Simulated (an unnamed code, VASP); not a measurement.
## TlH2O2: VASP beside the unnamed code

```xyz
10
Lattice="-0.0922 0.0000 3.4749 5.7841 0.0000 0.0000 2.8459 5.2199 1.7375" Properties=species:S:1:pos:R:3 pbc="T T T"
Tl    5.6919    1.5925    3.4749
Tl    2.8459    3.6274    1.7375
H     5.8187    3.5291    1.7395
H     2.8805    1.6908    3.4770
H     2.8153    0.0000    2.8912
H     3.8291    0.0000    0.8687
O     0.6201    0.0000    1.6992
O     5.0386    2.9190    1.7201
O     2.1004    2.3009    3.4576
O     3.8868    0.0000    3.2734
```

Alike in both runs: task single point; functional RPBE; k mesh 8 × 8 × 8; no spin polarisation.

|  | VASP | unnamed code |
| --- | --- | --- |
| version | VASP 6.6.1 | unnamed code |
| potentials or method | VASP PAW PBE potentials, release 64 (Tl_d, H, O) | PAW plane waves |
| plane-wave cutoff (eV) | 600 | 420 |
| occupations | fermi-dirac, width 0.1 eV | fermi-dirac |
| valence electrons in the cell | 54 | 54 |

VASP gave:

- gap on the k mesh at the Fermi level (eV): none
- pressure (GPa): 17.1
- rms of the force components (eV/Å): 1.432

Task: Estimate the unnamed code's values.

Result: gap on the k mesh at the Fermi level (eV): none; pressure (GPa): 17.1; rms of the force components (eV/Å): 1.457.

VASP's potentials were made for PBE, not for RPBE. A gap of «none» marks a metal or a gap that the smearing closes.

Spin-orbit coupling is off throughout.

How long it took:

- unnamed code: 48 s of wall time on 1 thread of an Intel Xeon Platinum 8488C (Sapphire Rapids), started by `dft run input.yaml --threads 1 --pin off --max-ram 2560MiB --backend cpu --events-out ev --progress --plain --runs-dir out`.

Each time is that of a single run on a shared host, so it is rough. A run may also have computed things that aren't shown. The unnamed code was a development build. These times show the scale of the cost.
